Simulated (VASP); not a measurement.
# Ti4Pt3 (Pm-3m) in VASP: single point with PBE

Aim: the single point of Ti4Pt3 with PBE.

Everything below comes from runs of VASP 6.6.1. Logs are shortened: lines on timing, memory, paths and dates and some standing lists are left out, and cuts for length are marked.

## Step 1: The cell of the first run

Symmetry: Pm-3m, No. 221, cubic system. Conventional cell: a = 5.126 Å, b = 5.126 Å, c = 5.126 Å, α = 90.00°, β = 90.00°, γ = 90.00°. Ti (site symmetry 4/mmm) has 2 Ti at 2.56 Å and 4 Pt at 2.56 Å within 3.4 Å. Within 3.4 Å of Ti (site symmetry m-3m) lie 6 Ti at 2.56 Å. Within 3.4 Å of Pt (site symmetry 4/mmm) lie 4 Ti at 2.56 Å.

## Step 2: Single point, PBE

File POSCAR:

```
Ti4Pt3
1.0
    5.1264309736      0.0000000000      0.0000000000
    0.0000000000      5.1264309736      0.0000000000
    0.0000000000      0.0000000000      5.1264309736
Ti Pt
4 3
Direct
    0.5000000000      0.0000000000      0.0000000000
    0.0000000000      0.5000000000      0.0000000000
    0.0000000000      0.0000000000      0.5000000000
    0.0000000000      0.0000000000      0.0000000000
    0.0000000000      0.5000000000      0.5000000000
    0.5000000000      0.0000000000      0.5000000000
    0.5000000000      0.5000000000      0.0000000000
```

File INCAR.step1:

```
SYSTEM = Ti4Pt3
PREC     = Accurate       ! precision mode
ENCUT    = 400            ! plane-wave cutoff, eV
EDIFF    = 1E-6           ! SCF threshold, eV
ISMEAR   = 0              ! smearing method
SIGMA    = 0.1            ! smearing width, eV
LREAL    = .FALSE.        ! projectors in reciprocal space
LASPH    = .TRUE.         ! aspherical terms in the spheres
NELM     = 300            ! most SCF steps
ALGO     = Normal         ! electronic algorithm
ISIF     = 2              ! what is computed and relaxed
LWAVE    = .FALSE.        ! write WAVECAR
LCHARG   = .TRUE.         ! write CHGCAR
LMAXMIX  = 4              ! l up to which the mixer works
GGA      = PE             ! functional
NBANDS   = 48             ! bands
GGA_COMPAT= .FALSE.      
NEDOS    = 2001           ! points of the DOS
LORBIT   = 11             ! projections on sites
AMIX     = 0.1          
BMIX     = 1E-4         
AMIX_MAG = 0.4          
BMIX_MAG = 1E-4         
KPAR     = 4
```

File KPOINTS.step1:

```
Automatic mesh
0
G
  8 8 8
  0 0 0
```

File INCAR.step2:

```
SYSTEM = Ti4Pt3
PREC     = Accurate       ! precision mode
ENCUT    = 400            ! plane-wave cutoff, eV
EDIFF    = 1E-6           ! SCF threshold, eV
ISMEAR   = -5             ! smearing method
SIGMA    = 0.1            ! smearing width, eV
LREAL    = .FALSE.        ! projectors in reciprocal space
LASPH    = .TRUE.         ! aspherical terms in the spheres
NELM     = 120            ! most SCF steps
ALGO     = Normal         ! electronic algorithm
ISIF     = 2              ! what is computed and relaxed
LWAVE    = .FALSE.        ! write WAVECAR
LCHARG   = .FALSE.        ! write CHGCAR
LMAXMIX  = 4              ! l up to which the mixer works
GGA      = PE             ! functional
LORBIT   = 10             ! projections on sites
NEDOS    = 1001           ! points of the DOS
ICHARG   = 11             ! starting density
GGA_COMPAT= .FALSE.      
KPAR     = 4
```

File KPOINTS.step2:

```
Automatic mesh
0
G
  12 12 12
  0 0 0
```

Potentials or basis: VASP PAW PBE potentials, release 64 (Ti_sv, Pt).

On the command line:

```
cat potpaw_PBE.64/Ti_sv/POTCAR potpaw_PBE.64/Pt/POTCAR > POTCAR
cp INCAR.step1 INCAR
cp KPOINTS.step1 KPOINTS
mpirun -np 4 vasp_std > vasp.out
cp INCAR.step2 INCAR
cp KPOINTS.step2 KPOINTS
mpirun -np 4 vasp_std > vasp.out
```

OUTCAR:

```text
SYSTEM = Ti4Pt3
   PREC = Accurate
   ENCUT = 400
   EDIFF = 1E-6
   ISMEAR = -5
   LREAL = .FALSE.
   LASPH = .TRUE.
   NELM = 120
   ISIF = 2
   GGA = PE
   LORBIT = 10
   ICHARG = 11

 ion  position               nearest neighbor table
   1  0.500  0.000  0.000-   4 2.56   6 2.56   7 2.56   6 2.56   7 2.56   4 2.56
   2  0.000  0.500  0.000-   4 2.56   5 2.56   7 2.56   5 2.56   4 2.56   7 2.56
   3  0.000  0.000  0.500-   4 2.56   5 2.56   6 2.56   4 2.56   5 2.56   6 2.56
   4  0.000  0.000  0.000-   1 2.56   2 2.56   3 2.56   3 2.56   2 2.56   1 2.56
   5  0.000  0.500  0.500-   2 2.56   3 2.56   2 2.56   3 2.56
   6  0.500  0.000  0.500-   1 2.56   3 2.56   1 2.56   3 2.56
   7  0.500  0.500  0.000-   1 2.56   2 2.56   1 2.56   2 2.56

  LATTYP: Found a simple cubic cell.
 ALAT       =     5.1264309736

  Lattice vectors:

 A1 = (   5.1264309736,   0.0000000000,   0.0000000000)
 A2 = (   0.0000000000,   5.1264309736,   0.0000000000)
 A3 = (   0.0000000000,   0.0000000000,   5.1264309736)

Analysis of symmetry for initial positions (statically):
=====================================================================
 Subroutine PRICEL returns:
 Original cell was already a primitive cell.

 Routine SETGRP: Setting up the symmetry group for a
 simple cubic supercell.

 Subroutine GETGRP returns: Found 48 space group operations
 (whereof 48 operations were pure point group operations)
 out of a pool of 48 trial point group operations.

The static configuration has the point symmetry O_h .

Analysis of symmetry for dynamics (positions and initial velocities):
=====================================================================
 Subroutine PRICEL returns:
 Original cell was already a primitive cell.

 Routine SETGRP: Setting up the symmetry group for a
 simple cubic supercell.

 Subroutine GETGRP returns: Found 48 space group operations
 (whereof 48 operations were pure point group operations)
 out of a pool of 48 trial point group operations.

The dynamic configuration has the point symmetry O_h .

 Subroutine INISYM returns: Found 48 space group operations
 (whereof 48 operations are pure point group operations),
 and found     1 'primitive' translations

----------------------------------------------------------------------------------------

                                     Primitive cell

  volume of cell :     134.7241

  direct lattice vectors                    reciprocal lattice vectors
     5.126430974  0.000000000  0.000000000     0.195067486  0.000000000  0.000000000
     0.000000000  5.126430974  0.000000000     0.000000000  0.195067486  0.000000000
     0.000000000  0.000000000  5.126430974     0.000000000  0.000000000  0.195067486

  length of vectors
     5.126430974  5.126430974  5.126430974     0.195067486  0.195067486  0.195067486

  position of ions in fractional coordinates (direct lattice)
     0.500000000  0.000000000  0.000000000
     0.000000000  0.500000000  0.000000000
     0.000000000  0.000000000  0.500000000
     0.000000000  0.000000000  0.000000000
     0.000000000  0.500000000  0.500000000
     0.500000000  0.000000000  0.500000000
     0.500000000  0.500000000  0.000000000

  ion indices of the primitive-cell ions
   primitive index   ion index
                 1           1
                 2           2
                 3           3
                 4           4
                 5           5
                 6           6
                 7           7

----------------------------------------------------------------------------------------

 KPOINTS: Automatic mesh

Automatic generation of k-mesh.
 Grid dimensions read from file:
 generate k-points for:   12   12   12

 Generating k-lattice:

  Cartesian coordinates                     Fractional coordinates (reciprocal lattice)
     0.016255624  0.000000000  0.000000000     0.083333333  0.000000000  0.000000000
     0.000000000  0.016255624  0.000000000     0.000000000  0.083333333  0.000000000
     0.000000000  0.000000000  0.016255624     0.000000000  0.000000000  0.083333333

  Length of vectors
     0.016255624  0.016255624  0.016255624

  Shift w.r.t. Gamma in fractional coordinates (k-lattice)
     0.000000000  0.000000000  0.000000000

 TETIRR: Found    854 inequivalent tetrahedra from    10368

 Subroutine IBZKPT returns following result:
 ===========================================

 Found     84 irreducible k-points:

 Following reciprocal coordinates:
            Coordinates               Weight
  0.000000  0.000000  0.000000      1.000000
  0.083333  0.000000  0.000000      6.000000
  0.166667  0.000000  0.000000      6.000000
  0.250000  0.000000  0.000000      6.000000
  0.333333  0.000000  0.000000      6.000000
  0.416667  0.000000  0.000000      6.000000
[... 16 lines left out ...]
  0.333333  0.333333  0.000000     12.000000
  0.416667  0.333333  0.000000     24.000000
 [... further k-points ...]
   k-points           NKPTS =     84   k-points in BZ     NKDIM =     84   number of bands    NBANDS=     46
   number of dos      NEDOS =   1001   number of ions     NIONS =      7
   total plane-waves  NPLWV =  46656
   dimension x,y,z NGX =    36 NGY =   36 NGZ =   36
   dimension x,y,z NGXF=    72 NGYF=   72 NGZF=   72
   ions per type =               4   3
   NGX,Y,Z   is equivalent  to a cutoff of  11.67, 11.67, 11.67 a.u.
   NGXF,Y,Z  is equivalent  to a cutoff of  23.35, 23.35, 23.35 a.u.
 SYSTEM =  Ti4Pt3
   PREC   = accura    normal or accurate (medium, high low for compatibility)
   ISTART =      0    job   : 0-new  1-cont  2-samecut
   ICHARG =     11    charge: 1-file 2-atom 10-const
   ISPIN  =      1    spin polarized calculation?
   LNONCOLLINEAR =      F non collinear calculations
   LSORBIT =      F    spin-orbit coupling
   LASPH  =      T    aspherical Exc in radial PAW
   ENCUT  =  400.0 eV  29.40 Ry    5.42 a.u.   8.36  8.36  8.36*2*pi/ulx,y,z
   NELM   =    120;   NELMIN=  2; NELMDL=  0     # of ELM steps
   EDIFF  = 0.1E-05   stopping-criterion for ELM
   LREAL  =      F    real-space projection
   EDIFFG = 0.1E-04   stopping-criterion for IOM
   NSW    =      0    number of steps for IOM
   IBRION =     -1    ionic relax: 0-MD 1-quasi-New 2-CG
   NFREE  =      0    steps in history (QN), initial steepest desc. (CG)
   ISIF   =      2    stress and relaxation
   ISYM   =      2    0-nonsym 1-usesym 2-fastsym
   POTIM  = 0.5000    time-step for ionic-motion
   TEBEG  =    0.0;   TEEND  =   0.0 temperature during run
   PSTRESS=    0.0 pullay stress
   NELECT =      78.0000    total number of electrons
   NUPDOWN=      -1.0000    fix difference up-down
   EMIN   =  10.00;   EMAX   =-10.00  energy-range for DOS
   EFERMI =   0.00;   METHOD = LEGACY
   ISMEAR =    -5;   SIGMA  =   0.10  broadening in eV -4-tet -1-fermi 0-gaus
   EFERMI_NEDOS =   21; number of points for ismear=-14 and -15
   IALGO  =     38    algorithm
   IMIX   =      4    mixing-type and parameters
     AMIX     =   0.40;   BMIX     =  1.00
     AMIX_MAG =   1.60;   BMIX_MAG =  1.00
  volume/ion in A,a.u.               =      19.25       129.88
  Fermi-wavevector in a.u.,A,eV,Ry     =   1.364451  2.578438 25.330324  1.861726
  Thomas-Fermi vector in A             =   2.490766
   LORBIT       =     10    0 simple, 1 ext, 2 COOP (PROOUT), +10 PAW based schemes
   GGA     = PE    functional components
   LHFCALC =     F    Hartree Fock is set to
   AEXX    =    0.0000 exact exchange contribution
   IVDW    =     0    specifies the selected vdW correction
   LEPSILON=     F    determine dielectric tensor
   LRPA    =     F    only Hartree local field effects (RPA)
 non-spin polarized calculation
 Fermi weights with tetrahedron method with Bloechl corrections
  energy-cutoff  :      400.00
  volume of cell :      134.72
 maximum number of plane-waves:      2477
 NGX is ok and might be reduce to    36

 number of electron      77.9999942 magnetization

 Free energy of the ion-electron system (eV)
  ---------------------------------------------------
  ext. energy  EPLUGINS =         0.00000000
  ---------------------------------------------------
  free energy    TOTEN  =       -47.14189397 eV

  energy without entropy =      -47.14189397  energy(sigma->0) =      -47.14189397

 E-fermi :   7.0599     XC(G=0): -11.2439

 val. band max:        7.0646156985   @ k =   0.5000   0.5000   0.4167
 cond. band min:       7.0218121336   @ k =   0.2500   0.2500   0.2500
 fundamental gap:     -0.0428035649
 Fermi energy:         7.0598779227

 k-point     1 :       0.0000    0.0000    0.0000
  band No.  band energies     occupation
      1     -49.9156      2.00000
      2     -49.8855      2.00000
      3     -49.8855      2.00000
      4     -49.0811      2.00000
      5     -26.4059      2.00000
      6     -26.4059      2.00000
[... 38 lines left out ...]
     45       9.0292      0.00000
     46       9.0300      0.00000

 k-point     2 :       0.0833    0.0000    0.0000
  band No.  band energies     occupation
      1     -49.9149      2.00000
      2     -49.8856      2.00000
      3     -49.8855      2.00000
      4     -49.0818      2.00000
      5     -26.4054      2.00000
      6     -26.4054      2.00000
[... 38 lines left out ...]
     45       9.0362      0.00000
     46       9.0401      0.00000

 k-point     3 :       0.1667    0.0000    0.0000
  band No.  band energies     occupation
      1     -49.9130      2.00000
      2     -49.8859      2.00000
      3     -49.8851      2.00000
      4     -49.0833      2.00000
      5     -26.4037      2.00000
      6     -26.4037      2.00000
[... 38 lines left out ...]
     45       9.0387      0.00000
     46       9.0391      0.00000

 k-point     4 :       0.2500    0.0000    0.0000
  band No.  band energies     occupation
      1     -49.9101      2.00000
      2     -49.8863      2.00000
      3     -49.8846      2.00000
      4     -49.0853      2.00000
      5     -26.4015      2.00000
      6     -26.4015      2.00000
[... 920 lines left out ...]
     45       8.4429      0.00000
     46       8.7315      0.00000

 k-point    23 :       0.3333    0.3333    0.0000
  band No.  band energies     occupation
      1     -49.8997      2.00000
      2     -49.8863      2.00000
      3     -49.8850      2.00000
      4     -49.0940      2.00000
      5     -26.3923      2.00000
      6     -26.2494      2.00000
[... 38 lines left out ...]
     45       8.4757      0.00000
     46       8.8628      0.00000

 k-point    24 :       0.4167    0.3333    0.0000
  band No.  band energies     occupation
      1     -49.8975      2.00000
      2     -49.8868      2.00000
      3     -49.8853      2.00000
      4     -49.0958      2.00000
      5     -26.3906      2.00000
      6     -26.2412      2.00000
[... 38 lines left out ...]
     45       8.4435      0.00000
     46       8.7370      0.00000

 [... further k-points ...]
[... 5 lines left out ...]
  --------------------------------------------------------------------------------------
  -------------------------------------------------------------------------------------
  Total       -0.7044540     -0.7044540     -0.7044540     -0.0000000     -0.0000000      0.0000000
  in kB       -8.3775665     -8.3775665     -8.3775665     -0.0000000     -0.0000000      0.0000000
  external PRESSURE =      -8.3775665 kB  Pullay stress =       0.0000000 kB

 VOLUME and BASIS-vectors are now :
 -----------------------------------------------------------------------------
  energy-cutoff  :      400.00
  volume of cell :      134.72
      direct lattice vectors                 reciprocal lattice vectors
     5.126430974  0.000000000  0.000000000     0.195067486  0.000000000  0.000000000
     0.000000000  5.126430974  0.000000000     0.000000000  0.195067486  0.000000000
     0.000000000  0.000000000  5.126430974     0.000000000  0.000000000  0.195067486

 POSITION                                       TOTAL-FORCE (eV/Angst)
 -----------------------------------------------------------------------------------
      2.56322      0.00000      0.00000         0.000000      0.000000      0.000000
      0.00000      2.56322      0.00000         0.000000      0.000000      0.000000
      0.00000      0.00000      2.56322         0.000000      0.000000      0.000000
      0.00000      0.00000      0.00000         0.000000      0.000000      0.000000
      0.00000      2.56322      2.56322         0.000000      0.000000      0.000000
      2.56322      0.00000      2.56322         0.000000      0.000000      0.000000
      2.56322      2.56322      0.00000         0.000000      0.000000      0.000000
 -----------------------------------------------------------------------------------
    total drift:                               -0.000000      0.000000     -0.000000

  FREE ENERGIE OF THE ION-ELECTRON SYSTEM (eV)
  ---------------------------------------------------
  free  energy   TOTEN  =       -47.1418939694 eV

  energy  without entropy=      -47.1418939694  energy(sigma->0) =      -47.14189397

 total charge

# of ion       s       p       d       tot
------------------------------------------
    1        2.250   6.112   1.952  10.314
    2        2.250   6.112   1.952  10.314
    3        2.250   6.112   1.952  10.314
    4        2.257   6.050   2.169  10.476
    5        0.831   0.290   8.100   9.222
    6        0.831   0.290   8.100   9.222
    7        0.831   0.290   8.100   9.222
--------------------------------------------------
tot         11.500  25.257  32.325  69.082
```

Run time: 2.9 min. Hardware: 4 MPI ranks of Intel Xeon Platinum 8375C at 2.90GHz (Ice Lake), shared host; peak memory 0.39 GiB.

Results:

```
Valence electrons inside the program's atomic spheres : Ti 10.31, 10.48 (each value once); Pt 9.22
```

Levels at points of the mesh, in eV from the Fermi level:
```tsv
k point	band 37	band 38	band 39	band 40	band 41	band 42
(0.00, 0.00, 0.00)	-0.04	0.20	0.20	0.20	0.44	0.44
(0.50, 0.00, 0.00)	-0.91	-0.03	0.05	0.39	0.49	0.83
(0.50, 0.50, 0.00)	-0.80	-0.25	-0.15	-0.15	0.16	0.70
(0.50, 0.50, 0.50)	-0.29	-0.29	0.00	0.00	0.00	0.63
```

Caveat: spin-orbit coupling is left out, which moves the levels of the heavy elements.
